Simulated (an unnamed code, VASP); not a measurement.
Two plane-wave programs on TePb

INCAR

```
SYSTEM = TePb
PREC = Accurate ; ENCUT = 500
EDIFF = 1E-6 ; ISMEAR = 0
SIGMA = 0.1 ; LREAL = .FALSE.
LASPH = .TRUE. ; NELM = 120
ALGO = Normal ; ISIF = 2
LWAVE = .FALSE. ; LCHARG = .TRUE.
GGA = CA ; LELF = .TRUE.
LVHAR = .TRUE. ; NBANDS = 17
GGA_COMPAT = .FALSE.
```

Contents of KPOINTS:

```
Automatic mesh
0
G
  6 6 6
  0 0 0
```

File POSCAR:

```
TePb
1.0
    0.0000000000      3.2200000000      3.2200000000
    3.2200000000      0.0000000000      3.2200000000
    3.2200000000      3.2200000000      0.0000000000
Pb Te
1 1
Direct
    0.0000000000      0.0000000000      0.0000000000
    0.5000000000      0.5000000000      0.5000000000
```

Input for the unnamed code:

```yaml
crystal:
  lattice:
    - [0.0, 3.22, 3.22]
    - [3.22, 0.0, 3.22]
    - [3.22, 3.22, 0.0]
  atoms:
    - { symbol: Pb, position: [0.0, 0.0, 0.0] }
    - { symbol: Te, position: [0.5, 0.5, 0.5] }
basis:
  ecutwfc: 420
kpoints:
  mp_grid: { grid: [6, 6, 6] }
hamiltonian:
  xc: lda
  pseudopotentials: { kind: paw, paw: { folder: soft_1 } }
scf:
  occupations: { method: gaussian, width: 0.1 }
output:
  forces: true
  stress: true
  eigenvalues: true
```

Alike in both runs: task single point; functional LDA; k mesh 6 × 6 × 6; occupations gaussian, width 0.1 eV; no spin polarisation.

|  | VASP | unnamed code |
| --- | --- | --- |
| version | VASP 6.6.1 | unnamed code |
| potentials or method | VASP PAW LDA potentials, release 64 (Pb_d, Te), cutoff 500 eV | scalar-relativistic, plane waves, PAW |
| valence electrons in the cell | 20 | 30 |

|  | VASP | unnamed code | unnamed code less VASP |
| --- | --- | --- | --- |
| gap on the k mesh at the Fermi level (eV) | 0.61 | 0.64 | +0.021 |
| least direct gap on the mesh (eV) | 0.61 | 0.64 | +0.021 |
| pressure (GPa) | -1.2 | -1.3 | -0.06 |

LDA's correlation is that of Perdew and Zunger in VASP and of Perdew and Wang (1992) in the unnamed code. VASP's potentials hold 20 valence electrons a cell and the unnamed code's 30, so a difference there can come from the potentials and not from the codes.

Neither program's run includes spin-orbit coupling.

Time and hardware:

- unnamed code: 0.58 s of wall time on 4 threads of an Intel Xeon Platinum 8559C (Emerald Rapids), started by `dft run input.yaml --threads 4 --pin off --max-ram 12288MiB --backend cpu --events-out ev --progress --plain --runs-dir out`.

Each time is that of a single run on a host shared with other jobs, which can slow it. A time includes anything else that the run computed. The unnamed code was a development build.
